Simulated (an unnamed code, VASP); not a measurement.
Yb: VASP beside the unnamed code

```xyz
1
Lattice="0.0000 2.7495 2.5452 2.7495 0.0000 2.5452 2.7495 2.7495 0.0000" Properties=species:S:1:pos:R:3 pbc="T T T"
Yb    0.0000    0.0000    0.0000
```

Alike in both runs: task single point; functional PBE; k mesh 16 × 16 × 16; occupations gaussian, width 0.15 eV; no spin polarisation.

|  | VASP | unnamed code |
| --- | --- | --- |
| version | VASP 6.6.1 | unnamed code |
| potentials or method | VASP PAW PBE potentials, release 64 (Yb) | scalar-relativistic, plane waves, PAW |
| plane-wave cutoff (eV) | 520 | 420 |
| valence electrons in the cell | 24 | 24 |

```csv
,VASP,unnamed code,unnamed code less VASP
gap on the k mesh at the Fermi level (eV),none,none,-
pressure (GPa),-1.6,-1.3,+0.29
"traceless stress, the component that is largest in VASP (GPa)",0.21,0.21,+0.001
```

A gap of «none» marks a metal or a gap that the smearing closes. The functional is the same, so the differences come from potentials, cutoffs and numerics.

Neither program's run includes spin-orbit coupling.

Run times:

- unnamed code: 6.5 s of wall time on 2 threads of an Arm Neoverse V1, started by `dft run input.yaml --threads 2 --pin off --max-ram 5120MiB --backend cpu --events-out ev --progress --plain --runs-dir out`.

Each time is that of a single run on a shared host, so it is rough. A run may also have computed things that aren't shown. The unnamed code was a development build.
